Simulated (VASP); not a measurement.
# ZrBrCl in VASP: further runs

The runs below take ZrBrCl through single point, with PBE.

Program: VASP 6.6.1. These are calculated values, not measurements. Logs are shortened: lines on timing, memory, paths and dates and some standing lists are left out, and cuts for length are marked.

### Step 1. The cell of the first run

The cell holds a sheet with vacuum, 3 atoms: a = 3.908 Å, b = 3.908 Å, c = 17.000 Å, α = 90.00°, β = 90.00°, γ = 120.00°.

### Step 2. Single point, PBE

INCAR

```
SYSTEM = ZrBrCl
  PREC = Accurate
  ENCUT = 400
  EDIFF = 1E-6
  ISMEAR = 0
  SIGMA = 0.1
  LREAL = .FALSE.
  LASPH = .TRUE.
  NELM = 120
  ALGO = Normal
  ISIF = 2
  LWAVE = .FALSE.
  LCHARG = .TRUE.
  LDIPOL = .TRUE.
  IDIPOL = 3
  DIPOL = 0.5 0.5 0.498
  GGA = PE
  LELF = .TRUE.
  LVHAR = .TRUE.
  LVACPOTAV = .TRUE.
  NBANDS = 20
  GGA_COMPAT = .FALSE.
  NELMDL = -8
```

KPOINTS

```
Automatic mesh
0
G
  6 6 1
  0 0 0
```

POSCAR

```
ZrBrCl
1.0
    3.9082423100      0.0000000000      0.0000000000
   -1.9541216300      3.3846369300      0.0000000000
    0.0000000000      0.0000000000     17.0000000000
Zr Br Cl
1 1 1
Direct
    0.0000000000      0.0000000000      0.4936470600
    0.6666666700      0.3333333300      0.5871460900
    0.3333333300      0.6666666700      0.4128539100
```

Potentials or basis: VASP PAW PBE potentials, release 64 (Zr_sv, Br, Cl).

Started as:

```sh
cat potpaw_PBE.64/Zr_sv/POTCAR potpaw_PBE.64/Br/POTCAR potpaw_PBE.64/Cl/POTCAR > POTCAR
mpirun -np 1 vasp_std > vasp.out
```

OUTCAR:

```text
SYSTEM = ZrBrCl
   PREC = Accurate
   ENCUT = 400
   EDIFF = 1E-6
   ISMEAR = 0
   LREAL = .FALSE.
   LASPH = .TRUE.
   NELM = 120
   ISIF = 2
   GGA = PE
   NELMDL = -8

 ion  position               nearest neighbor table
   1  0.000  0.000  0.494-   3 2.64   3 2.64   3 2.64   2 2.76   2 2.76   2 2.76
   2  0.667  0.333  0.587-   1 2.76   1 2.76   1 2.76
   3  0.333  0.667  0.413-   1 2.64   1 2.64   1 2.64

  LATTYP: Found a hexagonal cell.
 ALAT       =     3.9082423100
 C/A-ratio  =     4.3497814750

  Lattice vectors:

 A1 = (   3.9082423100,   0.0000000000,   0.0000000000)
 A2 = (  -1.9541216300,   3.3846369300,   0.0000000000)
 A3 = (   0.0000000000,   0.0000000000,  17.0000000000)

Analysis of symmetry for initial positions (statically):
=====================================================================
 Subroutine PRICEL returns:
 Original cell was already a primitive cell.

 Routine SETGRP: Setting up the symmetry group for a
 hexagonal supercell.

 Subroutine GETGRP returns: Found  6 space group operations
 (whereof  6 operations were pure point group operations)
 out of a pool of 24 trial point group operations.

The static configuration has the point symmetry C_3v.

Analysis of symmetry for dynamics (positions and initial velocities):
=====================================================================
 Subroutine PRICEL returns:
 Original cell was already a primitive cell.

 Routine SETGRP: Setting up the symmetry group for a
 hexagonal supercell.

 Subroutine GETGRP returns: Found  6 space group operations
 (whereof  6 operations were pure point group operations)
 out of a pool of 24 trial point group operations.

The dynamic configuration has the point symmetry C_3v.

 Subroutine INISYM returns: Found  6 space group operations
 (whereof  6 operations are pure point group operations),
 and found     1 'primitive' translations

----------------------------------------------------------------------------------------

                                     Primitive cell

  volume of cell :     224.8757

  direct lattice vectors                    reciprocal lattice vectors
     3.908242310  0.000000000  0.000000000     0.255869499  0.147726368  0.000000000
    -1.954121630  3.384636930  0.000000000     0.000000000  0.295452665  0.000000000
     0.000000000  0.000000000 17.000000000     0.000000000  0.000000000  0.058823529

  length of vectors
     3.908242310  3.908242379 17.000000000     0.295452670  0.295452665  0.058823529

  position of ions in fractional coordinates (direct lattice)
     0.000000000  0.000000000  0.493647060
     0.666666670  0.333333330  0.587146090
     0.333333330  0.666666670  0.412853910

  ion indices of the primitive-cell ions
   primitive index   ion index
                 1           1
                 2           2
                 3           3

----------------------------------------------------------------------------------------

 KPOINTS: Automatic mesh

Automatic generation of k-mesh.
 Grid dimensions read from file:
 generate k-points for:    6    6    1

 Generating k-lattice:

  Cartesian coordinates                     Fractional coordinates (reciprocal lattice)
     0.042644916  0.024621061  0.000000000     0.166666667  0.000000000  0.000000000
     0.000000000  0.049242111  0.000000000     0.000000000  0.166666667  0.000000000
     0.000000000  0.000000000  0.058823529     0.000000000  0.000000000  1.000000000

  Length of vectors
     0.049242112  0.049242111  0.058823529

  Shift w.r.t. Gamma in fractional coordinates (k-lattice)
     0.000000000  0.000000000  0.000000000

 Subroutine IBZKPT returns following result:
 ===========================================

 Found      7 irreducible k-points:

 Following reciprocal coordinates:
            Coordinates               Weight
  0.000000  0.000000  0.000000      1.000000
  0.166667  0.000000  0.000000      6.000000
  0.333333  0.000000  0.000000      6.000000
  0.500000  0.000000  0.000000      3.000000
  0.166667  0.166667  0.000000      6.000000
  0.333333  0.166667  0.000000     12.000000
  0.333333  0.333333  0.000000      2.000000
   k-points           NKPTS =      7   k-points in BZ     NKDIM =      7   number of bands    NBANDS=     20
   number of dos      NEDOS =    301   number of ions     NIONS =      3
   total plane-waves  NPLWV =  87808
   dimension x,y,z NGX =    28 NGY =   28 NGZ =  112
   dimension x,y,z NGXF=    56 NGYF=   56 NGZF=  224
   ions per type =               1   1   1
   NGX,Y,Z   is equivalent  to a cutoff of  11.91, 11.91, 10.95 a.u.
   NGXF,Y,Z  is equivalent  to a cutoff of  23.82, 23.82, 21.91 a.u.
 SYSTEM =  ZrBrCl
   PREC   = accura    normal or accurate (medium, high low for compatibility)
   ISTART =      0    job   : 0-new  1-cont  2-samecut
   ICHARG =      2    charge: 1-file 2-atom 10-const
   ISPIN  =      1    spin polarized calculation?
   LNONCOLLINEAR =      F non collinear calculations
   LSORBIT =      F    spin-orbit coupling
   LASPH  =      T    aspherical Exc in radial PAW
   ENCUT  =  400.0 eV  29.40 Ry    5.42 a.u.   6.37  6.37 27.72*2*pi/ulx,y,z
   NELM   =    120;   NELMIN=  2; NELMDL= -8     # of ELM steps
   EDIFF  = 0.1E-05   stopping-criterion for ELM
   LREAL  =      F    real-space projection
   EDIFFG = 0.1E-04   stopping-criterion for IOM
   NSW    =      0    number of steps for IOM
   IBRION =     -1    ionic relax: 0-MD 1-quasi-New 2-CG
   NFREE  =      0    steps in history (QN), initial steepest desc. (CG)
   ISIF   =      2    stress and relaxation
   ISYM   =      2    0-nonsym 1-usesym 2-fastsym
   POTIM  = 0.5000    time-step for ionic-motion
   TEBEG  =    0.0;   TEEND  =   0.0 temperature during run
   PSTRESS=    0.0 pullay stress
   NELECT =      26.0000    total number of electrons
   NUPDOWN=      -1.0000    fix difference up-down
   EMIN   =  10.00;   EMAX   =-10.00  energy-range for DOS
   EFERMI =   0.00;   METHOD = LEGACY
   ISMEAR =     0;   SIGMA  =   0.10  broadening in eV -4-tet -1-fermi 0-gaus
   EFERMI_NEDOS =   21; number of points for ismear=-14 and -15
   IALGO  =     38    algorithm
   IMIX   =      4    mixing-type and parameters
     AMIX     =   0.40;   BMIX     =  1.00
     AMIX_MAG =   1.60;   BMIX_MAG =  1.00
  volume/ion in A,a.u.               =      74.96       505.85
  Fermi-wavevector in a.u.,A,eV,Ry     =   0.797539  1.507130  8.654231  0.636068
  Thomas-Fermi vector in A             =   1.904276
   LORBIT       =      0    0 simple, 1 ext, 2 COOP (PROOUT), +10 PAW based schemes
   GGA     = PE    functional components
   LHFCALC =     F    Hartree Fock is set to
   AEXX    =    0.0000 exact exchange contribution
   IVDW    =     0    specifies the selected vdW correction
   LEPSILON=     F    determine dielectric tensor
   LRPA    =     F    only Hartree local field effects (RPA)
 non-spin polarized calculation
 Gauss-broadening in eV      SIGMA  =   0.10
  energy-cutoff  :      400.00
  volume of cell :      224.88
 maximum number of plane-waves:      4107
 NGX is ok and might be reduce to    28

 dipolmoment           0.000000      0.000000      0.000001 electrons x Angstroem

 number of electron      26.0000002 magnetization

 dipolmoment           0.000000      0.000000     -0.006209 electrons x Angstroem

 Free energy of the ion-electron system (eV)
  ---------------------------------------------------
  ext. energy  EPLUGINS =         0.00000000
  ---------------------------------------------------
  free energy    TOTEN  =       -15.43441154 eV

  energy without entropy =      -15.42703368  energy(sigma->0) =      -15.43072261

 E-fermi :  -0.1852     XC(G=0):  -3.7151

 val. band max:       -0.3400237566   @ k =   0.1667   0.1667   0.0000
 cond. band min:      -0.1213006958   @ k =   0.1667   0.1667   0.0000
 fundamental gap:      0.2187230608
 Fermi energy:        -0.1852171826

 k-point     1 :       0.0000    0.0000    0.0000
  band No.  band energies     occupation
      1     -50.4136      2.00000
      2     -28.4950      2.00000
      3     -28.4438      2.00000
      4     -28.4438      2.00000
      5     -18.0661      2.00000
      6     -17.3734      2.00000
[... 12 lines left out ...]
     19       2.4884      0.00000
     20       3.1694      0.00000

 k-point     2 :       0.1667    0.0000    0.0000
  band No.  band energies     occupation
      1     -50.4115      2.00000
      2     -28.4878      2.00000
      3     -28.4813      2.00000
      4     -28.4520      2.00000
      5     -17.9644      2.00000
      6     -17.3703      2.00000
[... 12 lines left out ...]
     19       3.3111      0.00000
     20       3.5460      0.00000

 k-point     3 :       0.3333    0.0000    0.0000
  band No.  band energies     occupation
      1     -50.4072      2.00000
      2     -28.5660      2.00000
      3     -28.4681      2.00000
      4     -28.4619      2.00000
      5     -17.8112      2.00000
      6     -17.3054      2.00000
[... 12 lines left out ...]
     19       4.0030      0.00000
     20       4.2866      0.00000

 k-point     4 :       0.5000    0.0000    0.0000
  band No.  band energies     occupation
      1     -50.4051      2.00000
      2     -28.6056      2.00000
      3     -28.4761      2.00000
      4     -28.4509      2.00000
      5     -17.7720      2.00000
      6     -17.2303      2.00000
[... 12 lines left out ...]
     19       3.7536      0.00000
     20       5.2422      0.00000

 k-point     5 :       0.1667    0.1667    0.0000
  band No.  band energies     occupation
      1     -50.4083      2.00000
      2     -28.5375      2.00000
      3     -28.4760      2.00000
      4     -28.4641      2.00000
      5     -17.8371      2.00000
      6     -17.3355      2.00000
[... 12 lines left out ...]
     19       3.9652      0.00000
     20       4.2212      0.00000

 k-point     6 :       0.3333    0.1667    0.0000
  band No.  band energies     occupation
      1     -50.4051      2.00000
      2     -28.5838      2.00000
      3     -28.4983      2.00000
      4     -28.4511      2.00000
      5     -17.7568      2.00000
      6     -17.2468      2.00000
[... 12 lines left out ...]
     19       4.3495      0.00000
     20       5.0011      0.00000

 k-point     7 :       0.3333    0.3333    0.0000
  band No.  band energies     occupation
      1     -50.4040      2.00000
      2     -28.5571      2.00000
      3     -28.5486      2.00000
      4     -28.4463      2.00000
      5     -17.7280      2.00000
      6     -17.2188      2.00000
[... 12 lines left out ...]
     19       5.4754      0.00000
     20       5.4965      0.00000

------------------------ aborting loop because EDIFF is reached ----------------------------------------

  FORCE on cell =-STRESS in cart. coord.  units (eV):
  Direction    XX          YY          ZZ          XY          YZ          ZX
  --------------------------------------------------------------------------------------
  -------------------------------------------------------------------------------------
  Total       -2.5034135     -2.5034132      1.7964760      0.0000004      0.0000000     -0.0000000
  in kB      -17.8361318    -17.8361297     12.7993969      0.0000025      0.0000000     -0.0000000
  external PRESSURE =      -7.6242882 kB  Pullay stress =       0.0000000 kB

 VOLUME and BASIS-vectors are now :
 -----------------------------------------------------------------------------
  energy-cutoff  :      400.00
  volume of cell :      224.88
      direct lattice vectors                 reciprocal lattice vectors
     3.908242310  0.000000000  0.000000000     0.255869499  0.147726368  0.000000000
    -1.954121630  3.384636930  0.000000000     0.000000000  0.295452665  0.000000000
     0.000000000  0.000000000 17.000000000     0.000000000  0.000000000  0.058823529

 POSITION                                       TOTAL-FORCE (eV/Angst)
 -----------------------------------------------------------------------------------
      0.00000      0.00000      8.39200         0.000000      0.000000     -0.087375
      1.95412      1.12821      9.98148        -0.000000      0.000000      0.664035
     -0.00000      2.25642      7.01852        -0.000000      0.000000     -0.576660
 -----------------------------------------------------------------------------------
    total drift:                                0.000004     -0.000003     -0.000046

  FREE ENERGIE OF THE ION-ELECTRON SYSTEM (eV)
  ---------------------------------------------------
  free  energy   TOTEN  =       -15.4344115432 eV

  energy  without entropy=      -15.4270336803  energy(sigma->0) =      -15.43072261

 vacuum level on the upper side and lower side of the slab         3.205         3.290
```

Wall time 84 s (1 thread of Intel Xeon 8481C, shared host); peak memory 0.28 GiB.

Results:

```yaml
Free_energy: -15.4344 eV
Largest_force: 0.664 eV/Å
Band_gap_on_the_k_mesh: zero (bands 13 and 14 overlap by 0.53 eV)
```

Forces on the atoms (eV/Å):
```
Zr   0.000  0.000 -0.087
Br   0.000  0.000  0.664
Cl   0.000  0.000 -0.577
```

### Step 3. Single point, PBE, collinear spin

This run uses another cell than the first one.

INCAR

```
SYSTEM = ZrBrCl
PREC     = Accurate       ! precision mode
ENCUT    = 400            ! plane-wave cutoff, eV
EDIFF    = 1E-6           ! SCF threshold, eV
ISMEAR   = 0              ! smearing method
SIGMA    = 0.1            ! smearing width, eV
LREAL    = .False.        ! projectors in reciprocal space
LASPH    = .True.         ! aspherical terms in the spheres
NELM     = 200            ! most SCF steps
ALGO     = Normal         ! electronic algorithm
ISIF     = 2              ! what is computed and relaxed
LWAVE    = .False.        ! write WAVECAR
LCHARG   = .True.         ! write CHGCAR
ISPIN    = 2              ! spin polarisation
MAGMOM   = 1 0 0          ! initial moments
LORBIT   = 11             ! projections on sites
LMAXMIX  = 4              ! l up to which the mixer works
LDIPOL   = .True.       
IDIPOL   = 3            
DIPOL    = 0.5 0.5 0.285
GGA      = PE             ! functional
LELF     = .True.         ! ELF
LVHAR    = .True.       
LVACPOTAV= .True.       
NBANDS   = 24             ! bands
GGA_COMPAT= .False.      
NELMDL   = -8
```

KPOINTS

```
regular mesh
0
Gamma
  6 6 1
  0 0 0
```

POSCAR

```
ZrBrCl
1.0
    3.4233164954      0.0000002402      0.0000000000
   -1.7116584557      2.9646789301      0.0000000000
    0.0000000000      0.0000000000     29.7259341200
Zr Br Cl
1 1 1
Direct
    0.0000000000      0.0000000000      0.2826519574
    0.6666666667      0.3333333333      0.3479497606
    0.3333333333      0.6666666667      0.2236018847
```

Potentials or basis: VASP PAW PBE potentials, release 64 (Zr_sv, Br, Cl).

Started as:

```sh
cat potpaw_PBE.64/Zr_sv/POTCAR potpaw_PBE.64/Br/POTCAR potpaw_PBE.64/Cl/POTCAR > POTCAR
mpirun -np 1 vasp_std > vasp.out
```

It took 3.1 min on 1 thread of Intel Xeon 8481C, shared host; peak memory 0.44 GiB.

The run converged. Its results:

- Free energy: -16.1373 eV
- Largest force: 0.017 eV/Å
- Band gap on the k mesh: zero (filled and empty bands overlap)
- Net moment: 0.00 μB per cell
- Valence electrons inside the program's atomic spheres: Zr 9.76; Br 4.90; Cl 5.12

Forces in eV/Å, atoms in the order of the input:
```
Zr   0.000  0.000 -0.009
Br   0.000  0.000  0.017
Cl   0.000  0.000 -0.008
```

Levels at points of the mesh, in eV from the Fermi level:
Spin up:
| k point | band 10 | band 11 | band 12 | band 13 | band 14 | band 15 | band 16 | band 17 |
| --- | --- | --- | --- | --- | --- | --- | --- | --- |
| (0.00, 0.00, 0.00) | -4.17 | -2.61 | -2.61 | -0.78 | 0.74 | 0.74 | 2.41 | 2.41 |
| (0.50, 0.00, 0.00) | -4.69 | -4.57 | -3.48 | -1.45 | 2.67 | 2.92 | 3.35 | 3.40 |
Spin down:
```tsv
k point	band 11	band 12	band 13	band 14	band 15	band 16
(0.00, 0.00, 0.00)	-2.61	-2.61	-0.78	0.74	0.74	2.41
(0.50, 0.00, 0.00)	-4.57	-3.48	-1.45	2.67	2.92	3.35
```

(Continued in part 2 of 2.)

The gap in the log of VASP goes by the Fermi energy; the results here count the filled bands.